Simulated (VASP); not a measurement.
# Fe (C2/c) in VASP: single point with PBEsol

Aim: the single point of Fe with PBEsol.

Program: VASP 6.6.1. These are calculated values, not measurements. Logs are shortened: lines on timing, memory, paths and dates and some standing lists are left out, and cuts for length are marked.

## Step 1: The cell of the first run

It takes space group C2/c (No. 15, monoclinic). Conventional cell: a = 2.385 Å, b = 8.324 Å, c = 2.549 Å, α = 90.00°, β = 117.59°, γ = 90.00°. Fe (site symmetry 2) has 14 Fe at 2.39 to 2.97 Å within 3.2 Å.

## Step 2: Single point, PBEsol, collinear spin, ferromagnetic start

Input file INCAR:

```
ALGO = Normal ; EDIFF = 1E-6
ENCUT = 600 ; GGA = PS
GGA_COMPAT = F ; ISIF = 2
ISMEAR = -1 ; ISPIN = 2
ISYM = 0 ; LASPH = T
LCHARG = F ; LMAXMIX = 4
LORBIT = 11 ; LREAL = F
LWAVE = F ; MAGMOM = 2.5 2.5
NBANDS = 19 ; NELM = 200
PREC = Accurate ; SIGMA = 0.05
```

Input file KPOINTS:

```
k-points
0
Gamma
  14 14 10
```

Input file POSCAR:

```
Fe
1.0
   -2.9411479675      2.9448865149      1.1926408898
    2.9448865149     -2.9411479675      1.1926408898
    1.5957785262      1.5957785262     -1.1857937335
Fe
2
Direct
    0.0001285110      0.9998714890      0.0000000000
    0.7498714890      0.2501285110      0.5000000000
```

Potentials or basis: VASP PAW PBE potentials, release 64 (Fe).

Run with:

```
cat potpaw_PBE.64/Fe/POTCAR > POTCAR
mpirun -np 1 vasp_std > vasp.out
```

OUTCAR:

```text
EDIFF = 1E-6
   ENCUT = 600
   GGA = PS
   ISIF = 2
   ISMEAR = -1
   ISPIN = 2
   ISYM = 0
   LASPH = T
   LORBIT = 11
   LREAL = F
   NELM = 200
   PREC = Accurate

 ion  position               nearest neighbor table
   1  0.000  1.000  0.000-   2 2.44   2 2.44   2 2.44   2 2.44   2 2.96   2 2.96   2 2.97   2 2.97

   2  0.750  0.250  0.500-   1 2.44   1 2.44   1 2.44   1 2.44   1 2.96   1 2.96   1 2.97   1 2.97

IMPORTANT INFORMATION: All symmetrisations will be switched off!
NOSYMM: (Re-)initialisation of all symmetry stuff for point group C_1.

----------------------------------------------------------------------------------------

                                     Primitive cell

  volume of cell :      22.4306

  direct lattice vectors                    reciprocal lattice vectors
    -2.941147968  2.944886515  1.192640890     0.070635876  0.240529546  0.418749978
     2.944886515 -2.941147968  1.192640890     0.240529546  0.070635876  0.418749978
     1.595778526  1.595778526 -1.185793733     0.312962193  0.312962193 -0.000981036

  length of vectors
     4.329561207  4.329561207  2.549338147     0.488052696  0.488052696  0.442596465

  position of ions in fractional coordinates (direct lattice)
     0.000128511  0.999871489  1.000000000
     0.749871489  0.250128511  0.500000000

  ion indices of the primitive-cell ions
   primitive index   ion index
                 1           1
                 2           2

----------------------------------------------------------------------------------------

 KPOINTS: k-points

Automatic generation of k-mesh.
 Grid dimensions read from file:
 generate k-points for:   14   14   10

 Generating k-lattice:

  Cartesian coordinates                     Fractional coordinates (reciprocal lattice)
     0.005045420  0.017180682  0.029910713     0.071428571  0.000000000  0.000000000
     0.017180682  0.005045420  0.029910713     0.000000000  0.071428571  0.000000000
     0.031296219  0.031296219 -0.000098104     0.000000000  0.000000000  0.100000000

  Length of vectors
     0.034860907  0.034860907  0.044259646

  Shift w.r.t. Gamma in fractional coordinates (k-lattice)
     0.000000000  0.000000000  0.000000000

 Subroutine IBZKPT returns following result:
 ===========================================

 Found    984 irreducible k-points:

 Following reciprocal coordinates:
            Coordinates               Weight
  0.000000  0.000000  0.000000      1.000000
  0.071429  0.000000  0.000000      2.000000
 -0.000000 -0.071429  0.000000      2.000000
  0.142857  0.000000 -0.000000      2.000000
 -0.000000 -0.142857  0.000000      2.000000
  0.214286 -0.000000 -0.000000      2.000000
[... 16 lines left out ...]
  0.357143  0.071429 -0.000000      2.000000
 -0.071429 -0.357143  0.000000      2.000000
 [... further k-points ...]
   k-points           NKPTS =    984   k-points in BZ     NKDIM =    984   number of bands    NBANDS=     19
   number of dos      NEDOS =    301   number of ions     NIONS =      2
   total plane-waves  NPLWV =  25920
   dimension x,y,z NGX =    36 NGY =   36 NGZ =   20
   dimension x,y,z NGXF=    72 NGYF=   72 NGZF=   40
   ions per type =               2
   NGX,Y,Z   is equivalent  to a cutoff of  13.82, 13.82, 13.04 a.u.
   NGXF,Y,Z  is equivalent  to a cutoff of  27.65, 27.65, 26.08 a.u.
 SYSTEM =  unknown system
   PREC   = accura    normal or accurate (medium, high low for compatibility)
   ISTART =      0    job   : 0-new  1-cont  2-samecut
   ICHARG =      2    charge: 1-file 2-atom 10-const
   ISPIN  =      2    spin polarized calculation?
   LNONCOLLINEAR =      F non collinear calculations
   LSORBIT =      F    spin-orbit coupling
   LASPH  =      T    aspherical Exc in radial PAW
   ENCUT  =  600.0 eV  44.10 Ry    6.64 a.u.   8.65  8.65  5.09*2*pi/ulx,y,z
   NELM   =    200;   NELMIN=  2; NELMDL= -5     # of ELM steps
   EDIFF  = 0.1E-05   stopping-criterion for ELM
   LREAL  =      F    real-space projection
   EDIFFG = 0.1E-04   stopping-criterion for IOM
   NSW    =      0    number of steps for IOM
   IBRION =     -1    ionic relax: 0-MD 1-quasi-New 2-CG
   NFREE  =      0    steps in history (QN), initial steepest desc. (CG)
   ISIF   =      2    stress and relaxation
   ISYM   =      0    0-nonsym 1-usesym 2-fastsym
   POTIM  = 0.5000    time-step for ionic-motion
   TEBEG  =    0.0;   TEEND  =   0.0 temperature during run
   PSTRESS=    0.0 pullay stress
   NELECT =      16.0000    total number of electrons
   NUPDOWN=      -1.0000    fix difference up-down
   EMIN   =  10.00;   EMAX   =-10.00  energy-range for DOS
   EFERMI =   0.00;   METHOD = LEGACY
   ISMEAR =    -1;   SIGMA  =   0.05  broadening in eV -4-tet -1-fermi 0-gaus
   EFERMI_NEDOS =   21; number of points for ismear=-14 and -15
   IALGO  =     38    algorithm
   IMIX   =      4    mixing-type and parameters
     AMIX     =   0.40;   BMIX     =  1.00
     AMIX_MAG =   1.60;   BMIX_MAG =  1.00
  volume/ion in A,a.u.               =      11.22        75.68
  Fermi-wavevector in a.u.,A,eV,Ry     =   1.462743  2.764183 29.111247  2.139616
  Thomas-Fermi vector in A             =   2.578920
   LORBIT       =     11    0 simple, 1 ext, 2 COOP (PROOUT), +10 PAW based schemes
   GGA     = PS    functional components
   LHFCALC =     F    Hartree Fock is set to
   AEXX    =    0.0000 exact exchange contribution
   IVDW    =     0    specifies the selected vdW correction
   LEPSILON=     F    determine dielectric tensor
   LRPA    =     F    only Hartree local field effects (RPA)
 spin polarized calculation
  energy-cutoff  :      600.00
  volume of cell :       22.43
 maximum number of plane-waves:       762
   NGX = 17   NGY = 17   NGZ = 11

 number of electron      15.9999998 magnetization       4.6635900

 Free energy of the ion-electron system (eV)
  ---------------------------------------------------
  ext. energy  EPLUGINS =         0.00000000
  ---------------------------------------------------
  free energy    TOTEN  =       -17.55126698 eV

  energy without entropy =      -17.53450273  energy(sigma->0) =      -17.54288485

 E-fermi :   5.8986     XC(G=0): -13.3359

 val. band max:        5.8977494499   @ k =  -0.0714  -0.3571   0.3000
 cond. band min:       5.8986769581   @ k =  -0.0714   0.5000  -0.1000
 fundamental gap:      0.0009275082
 Fermi energy:         5.8985564531

 spin component 1

 k-point     1 :       0.0000    0.0000    0.0000
  band No.  band energies     occupation
      1      -2.8084      1.00000
      2       0.8616      1.00000
      3       2.9917      1.00000
      4       3.0983      1.00000
      5       3.8815      1.00000
      6       3.9101      1.00000
[... 11 lines left out ...]
     18      32.5310      0.00000
     19      33.0084      0.00000

 k-point     2 :       0.0714    0.0000    0.0000
  band No.  band energies     occupation
      1      -2.6059      1.00000
      2       0.9853      1.00000
      3       3.0545      1.00000
      4       3.1766      1.00000
      5       3.8638      1.00000
      6       3.9155      1.00000
[... 11 lines left out ...]
     18      30.9938      0.00000
     19      32.4706      0.00000

 k-point     3 :      -0.0000   -0.0714    0.0000
  band No.  band energies     occupation
      1      -2.6059      1.00000
      2       0.9853      1.00000
      3       3.0545      1.00000
      4       3.1766      1.00000
      5       3.8638      1.00000
      6       3.9155      1.00000
[... 11 lines left out ...]
     18      30.9938      0.00000
     19      32.4706      0.00000

 k-point     4 :       0.1429    0.0000   -0.0000
  band No.  band energies     occupation
      1      -2.0185      1.00000
      2       1.3100      1.00000
      3       3.0282      1.00000
      4       3.2925      1.00000
      5       3.4409      1.00000
      6       3.7463      1.00000
[... 11 lines left out ...]
     18      29.9612      0.00000
     19      30.8852      0.00000

 k-point     5 :      -0.0000   -0.1429    0.0000
  band No.  band energies     occupation
      1      -2.0185      1.00000
      2       1.3100      1.00000
      3       3.0282      1.00000
      4       3.2925      1.00000
      5       3.4409      1.00000
      6       3.7463      1.00000
[... 11 lines left out ...]
     18      29.9612      0.00000
     19      30.8852      0.00000
[... 334 lines left out ...]
      2       1.4803      1.00000
      3       1.6957      1.00000
      4       3.0104      1.00000
      5       3.3594      1.00000
      6       3.8322      1.00000
[... 11 lines left out ...]
     18      26.7455      0.00000
     19      29.9368      0.00000

 k-point    22 :      -0.0714   -0.2857   -0.0000
  band No.  band energies     occupation
      1       0.6119      1.00000
      2       1.4803      1.00000
      3       1.6957      1.00000
      4       3.0104      1.00000
      5       3.3594      1.00000
      6       3.8322      1.00000
[... 11 lines left out ...]
     18      26.7455      0.00000
     19      29.9368      0.00000

 k-point    23 :       0.3571    0.0714   -0.0000
  band No.  band energies     occupation
      1       0.8673      1.00000
      2       1.3069      1.00000
      3       1.5908      1.00000
      4       2.8960      1.00000
      5       3.5862      1.00000
      6       3.9516      1.00000
[... 11 lines left out ...]
     18      25.9109      0.00000
     19      28.4318      0.00000

 k-point    24 :      -0.0714   -0.3571    0.0000
  band No.  band energies     occupation
      1       0.8673      1.00000
      2       1.3069      1.00000
      3       1.5908      1.00000
      4       2.8960      1.00000
      5       3.5862      1.00000
      6       3.9516      1.00000
[... 11 lines left out ...]
     18      25.9109      0.00000
     19      28.4318      0.00000

 [... further k-points ...]

 spin component 2

 k-point     1 :       0.0000    0.0000    0.0000
  band No.  band energies     occupation
      1      -2.4923      1.00000
      2       2.1264      1.00000
      3       4.8472      1.00000
      4       5.0702      1.00000
      5       5.7740      0.92356
      6       6.1369      0.00844
[... 11 lines left out ...]
     18      33.1027      0.00000
     19      33.2981      0.00000

 k-point     2 :       0.0714    0.0000    0.0000
  band No.  band energies     occupation
      1      -2.2889      1.00000
      2       2.2634      1.00000
      3       4.9143      1.00000
      4       5.1461      1.00000
      5       5.3827      0.99997
      6       6.1396      0.00799
[... 11 lines left out ...]
     18      31.5170      0.00000
     19      32.9958      0.00000

 k-point     3 :      -0.0000   -0.0714    0.0000
  band No.  band energies     occupation
      1      -2.2889      1.00000
      2       2.2634      1.00000
      3       4.9143      1.00000
      4       5.1461      1.00000
      5       5.3827      0.99997
      6       6.1396      0.00799
[... 11 lines left out ...]
     18      31.5170      0.00000
     19      32.9958      0.00000

 k-point     4 :       0.1429    0.0000   -0.0000
  band No.  band energies     occupation
      1      -1.6954      1.00000
      2       2.6315      1.00000
      3       4.6284      1.00000
      4       5.1550      1.00000
      5       5.3190      0.99999
      6       5.9452      0.28245
[... 11 lines left out ...]
     18      30.3417      0.00000
     19      31.3814      0.00000

 k-point     5 :      -0.0000   -0.1429    0.0000
  band No.  band energies     occupation
      1      -1.6954      1.00000
      2       2.6315      1.00000
      3       4.6284      1.00000
      4       5.1550      1.00000
      5       5.3190      0.99999
      6       5.9452      0.28245
[... 11 lines left out ...]
     18      30.3417      0.00000
     19      31.3814      0.00000
[... 334 lines left out ...]
      2       3.1059      1.00000
      3       3.4700      1.00000
      4       4.9586      1.00000
      5       5.1330      1.00000
      6       6.1766      0.00383
[... 11 lines left out ...]
     18      27.1108      0.00000
     19      30.5735      0.00000

 k-point    22 :      -0.0714   -0.2857   -0.0000
  band No.  band energies     occupation
      1       1.3801      1.00000
      2       3.1059      1.00000
      3       3.4700      1.00000
      4       4.9586      1.00000
      5       5.1330      1.00000
      6       6.1766      0.00383
[... 11 lines left out ...]
     18      27.1108      0.00000
     19      30.5735      0.00000

 k-point    23 :       0.3571    0.0714   -0.0000
  band No.  band energies     occupation
      1       2.1344      1.00000
      2       2.9332      1.00000
      3       3.3331      1.00000
      4       4.8688      1.00000
      5       5.2716      1.00000
      6       6.1178      0.01231
[... 11 lines left out ...]
     18      26.4122      0.00000
     19      29.0335      0.00000

 k-point    24 :      -0.0714   -0.3571    0.0000
  band No.  band energies     occupation
      1       2.1344      1.00000
      2       2.9332      1.00000
      3       3.3331      1.00000
      4       4.8688      1.00000
      5       5.2716      1.00000
      6       6.1178      0.01231
[... 11 lines left out ...]
     18      26.4122      0.00000
     19      29.0335      0.00000

 [... further k-points ...]

------------------------ aborting loop because EDIFF is reached ----------------------------------------

  FORCE on cell =-STRESS in cart. coord.  units (eV):
  Direction    XX          YY          ZZ          XY          YZ          ZX
  --------------------------------------------------------------------------------------
  -------------------------------------------------------------------------------------
  Total        0.0084115      0.0084114      0.0046682     -0.0036021      0.0007560      0.0007525
  in kB        0.6008197      0.6008115      0.3334395     -0.2572906      0.0539984      0.0537507
  external PRESSURE =       0.5116902 kB  Pullay stress =       0.0000000 kB

 VOLUME and BASIS-vectors are now :
 -----------------------------------------------------------------------------
  energy-cutoff  :      600.00
  volume of cell :       22.43
      direct lattice vectors                 reciprocal lattice vectors
    -2.941147968  2.944886515  1.192640890     0.070635876  0.240529546  0.418749978
     2.944886515 -2.941147968  1.192640890     0.240529546  0.070635876  0.418749978
     1.595778526  1.595778526 -1.185793733     0.312962193  0.312962193 -0.000981036

 POSITION                                       TOTAL-FORCE (eV/Angst)
 -----------------------------------------------------------------------------------
      2.94413     -2.94039      1.19264         0.000570     -0.000570      0.000000
     -0.67099      2.27051      0.59974        -0.000570      0.000570     -0.000000
 -----------------------------------------------------------------------------------
    total drift:                               -0.000001      0.000002      0.000000

  FREE ENERGIE OF THE ION-ELECTRON SYSTEM (eV)
  ---------------------------------------------------
  free  energy   TOTEN  =       -17.5512669762 eV

  energy  without entropy=      -17.5345027251  energy(sigma->0) =      -17.54288485

 total charge

# of ion       s       p       d       tot
------------------------------------------
    1        0.502   0.558   6.256   7.317
    2        0.502   0.558   6.256   7.317
--------------------------------------------------
tot          1.005   1.116  12.513  14.634

 magnetization (x)

# of ion       s       p       d       tot
------------------------------------------
    1       -0.014  -0.044   2.372   2.314
    2       -0.014  -0.044   2.372   2.314
--------------------------------------------------
tot         -0.029  -0.088   4.744   4.627
```

Wall time 14 min (1 thread of AMD EPYC 9R45 (Zen 5), shared host); peak memory 0.73 GiB.

What came out:

* Free energy: -17.5513 eV
* Pressure: 0.1 GPa
* Net moment: 4.66 μB per cell
* Site moments: Fe +2.31 μB
* Valence electrons inside the program's atomic spheres: Fe 7.32

Levels at points of the mesh, in eV from the Fermi level:
Spin up:
```csv
k point,band 8,band 9,band 10,band 11,band 12,band 13
"(0.00, 0.00, 0.00)",-1.76,-1.02,-0.99,-0.37,-0.19,6.46
"(0.50, 0.00, 0.00)",-0.71,-0.12,0.03,1.70,4.48,6.54
"(0.00, 0.50, 0.00)",-0.71,-0.12,0.03,1.70,4.48,6.54
"(0.50, 0.50, 0.00)",-1.61,-1.55,-1.54,-0.50,-0.49,14.24
"(0.00, 0.00, 0.50)",-0.96,-0.21,-0.21,2.25,2.25,10.55
"(0.50, 0.00, 0.50)",-0.71,-0.09,0.07,1.73,4.56,6.63
"(0.00, 0.50, 0.50)",-0.71,-0.09,0.07,1.73,4.56,6.63
"(0.50, 0.50, 0.50)",-0.22,-0.03,-0.03,0.39,0.39,7.41
```
Spin down:
| k point | band 2 | band 3 | band 4 | band 5 | band 6 | band 7 | band 8 | band 9 | band 10 | band 11 |
| --- | --- | --- | --- | --- | --- | --- | --- | --- | --- | --- |
| (0.00, 0.00, 0.00) | -3.77 | -1.05 | -0.83 | -0.12 | 0.24 | 0.35 | 0.64 | 0.64 | 1.78 | 1.81 |
| (0.50, 0.00, 0.00) | -3.16 | -2.56 | -1.05 | -0.31 | 0.11 | 1.15 | 1.78 | 2.30 | 2.48 | 3.33 |
| (0.00, 0.50, 0.00) | -3.16 | -2.56 | -1.05 | -0.31 | 0.11 | 1.15 | 1.78 | 2.30 | 2.48 | 3.33 |
| (0.50, 0.50, 0.00) | -6.19 | -1.30 | -1.27 | -0.51 | -0.50 | 0.83 | 0.84 | 0.88 | 0.91 | 2.25 |
| (0.00, 0.00, 0.50) | -3.16 | -1.83 | -1.83 | -1.55 | -1.55 | 1.75 | 1.75 | 2.44 | 2.44 | 3.99 |
| (0.50, 0.00, 0.50) | -3.15 | -2.56 | -1.04 | -0.27 | 0.08 | 1.16 | 1.76 | 2.31 | 2.49 | 3.34 |
| (0.00, 0.50, 0.50) | -3.15 | -2.56 | -1.04 | -0.27 | 0.08 | 1.16 | 1.76 | 2.31 | 2.49 | 3.34 |
| (0.50, 0.50, 0.50) | -3.74 | -2.02 | -2.02 | 0.66 | 0.66 | 1.47 | 1.47 | 2.43 | 2.43 | 2.48 |

Caveat: the PAW data sets were made with another functional, which shifts forces and pressure a little.
